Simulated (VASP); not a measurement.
Runs of VASP 6.6.1 on Pt. The structure is that of space group P6_3/mmc (No. 194), or close to it. The cells are those of the table. This isn't the form of Pt at room conditions, which is fcc.

```csv
cell,gap on the mesh (eV),pressure (GPa)
"a = 2.761, b = 2.761, c = 4.792 Å, angles 90.0, 90.0, 120.0°, 2 atoms",none,(a)
"a = 2.685, b = 2.685, c = 4.661 Å, angles 90.0, 90.0, 120.0°, 2 atoms",none,(b)
"a = 2.723, b = 2.723, c = 4.727 Å, angles 90.0, 90.0, 120.0°, 2 atoms",none,-5.4
"a = 2.832, b = 2.832, c = 4.917 Å, angles 90.0, 90.0, 120.0°, 2 atoms",none,-28.4
"a = 2.797, b = 2.797, c = 4.855 Å, angles 90.0, 90.0, 120.0°, 2 atoms",none,-22.8
```

Alike in all rows: task single point; level LDA; potentials or basis VASP PAW LDA potentials, release 64 (Pt); no spin polarisation; k mesh 12 × 12 × 6; cutoff (eV) 500; smearing methfessel-paxton 0.05 eV.

Task: Fill in the values left out.

Result: (a) -15.3; (b) 7.6.

Caveats: spin-orbit coupling is left out, which moves the levels of the heavy elements; the cell stands under tension (at least some runs); the cell stands under pressure (at least some runs).

A k mesh can miss the band edges, and the runs leave out spin-orbit coupling on Pt.

A gap of «none» marks levels without a gap at the run's occupations.

Run times: 5 timed runs behind this (LDA single point; inputs of 2 atoms) needed 14 to 30 s of wall time each (median 16 s), on one MPI rank of Intel Xeon 8481C. Launch command: `mpirun -np 1 vasp_std > vasp.out`. The hosts were shared with other jobs.
